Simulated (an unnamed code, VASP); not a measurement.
**TiAl5: VASP beside the unnamed code**

The input INCAR:

```
SYSTEM = TiAl5
PREC = Accurate
ENCUT = 520
EDIFF = 1E-7
ISMEAR = 0
SIGMA = 0.1
LREAL = .FALSE.
LASPH = .TRUE.
NELM = 150
ALGO = Normal
ISIF = 2
LWAVE = .FALSE.
LCHARG = .TRUE.
ISPIN = 2
MAGMOM = 1 0 0 0 0 0
LORBIT = 11
LMAXMIX = 4
GGA = PE
LELF = .TRUE.
LVHAR = .TRUE.
NBANDS = 26
```

File KPOINTS:

```
regular mesh
0
G
  6 6 2
  0 0 0
```

The input POSCAR:

```
TiAl5
1.0
    2.8643190692      0.0000000000      0.0000000000
   -1.4321595346      2.4805730785      0.0000000000
    0.0000000000      0.0000000000     14.0196596277
Ti Al
1 5
Direct
    0.6666666667      0.3333333333      0.3395679730
    0.0000000000      0.0000000000      0.0071195161
    0.3333333333      0.6666666667      0.1748718051
    0.3333333333      0.6666666667      0.5027626760
    0.6666666667      0.3333333333      0.6686774184
    0.3333333333      0.6666666667      0.8392232712
```

Input for the unnamed code:

```yaml
crystal:
  lattice:
    - [2.8643190692, 0.0, 0.0]
    - [-1.4321595346, 2.4805730785, 0.0]
    - [0.0, 0.0, 14.0196596277]
  atoms:
    - { symbol: Ti, position: [0.6666666667, 0.3333333333, 0.339567973], spin: 1.0 }
    - { symbol: Al, position: [0.0, 0.0, 0.0071195161] }
    - { symbol: Al, position: [0.3333333333, 0.6666666667, 0.1748718051] }
    - { symbol: Al, position: [0.3333333333, 0.6666666667, 0.502762676] }
    - { symbol: Al, position: [0.6666666667, 0.3333333333, 0.6686774184] }
    - { symbol: Al, position: [0.3333333333, 0.6666666667, 0.8392232712] }
basis:
  ecutwfc: 420
kpoints:
  mp_grid: { grid: [6, 6, 2] }
hamiltonian:
  xc: pbe
scf:
  occupations: { method: gaussian, width: 0.1 }
  lower_state_search: "off"
output:
  forces: true
  stress: true
  eigenvalues: true
  populations: true
magnetization:
  spin_polarized: true
```

Alike in both runs: task single point; functional PBE; k mesh 6 × 6 × 2; occupations gaussian, width 0.1 eV; collinear spin.

|  | VASP | unnamed code |
| --- | --- | --- |
| version | VASP 6.6.1 | unnamed code |
| potentials or method | VASP PAW PBE potentials, release 64 (Ti_sv, Al) | scalar-relativistic, plane waves, PAW |
| plane-wave cutoff (eV) | 520 | 420 |
| valence electrons in the cell | 27 | 27 |

```csv
,VASP,unnamed code,unnamed code less VASP
gap on the k mesh at the Fermi level (eV),none,none,-
pressure (GPa),0.2,0.3,+0.06
"traceless stress, the component that is largest in VASP (GPa)",0.10,0.08,-0.013
rms of the force components (eV/Å),0.003,0.003,0.0000
net moment per atom (μB),0.00,0.00,0.000
```

Atom by atom the forces differ by 0.001 eV/Å (rms over components). A gap of «none» marks a metal or a gap that the smearing closes. The functional is the same, so the differences come from potentials, cutoffs and numerics. The unnamed code's warnings: seeded moment not kept.

The k mesh is coarse, so the values compare programs but aren't converged.

How long it took:

|  | VASP | unnamed code |
| --- | --- | --- |
| wall time | not given | 6.3 s |
| run on | 1 core | 1 thread |
| processor | Intel Xeon Platinum 8488C (Sapphire Rapids) | AMD EPYC 9R45 (Zen 5) |
| launch command | `mpirun -np 1 vasp_std > vasp.out` | `dft run input.yaml --threads 1 --pin off --max-ram 2560MiB --backend cpu --events-out ev --progress --plain --runs-dir out` |

Each run was timed once on a host shared with other jobs, which can slow it. A run may also have computed things that aren't shown. The unnamed code was a development build. These times show the scale of the cost.
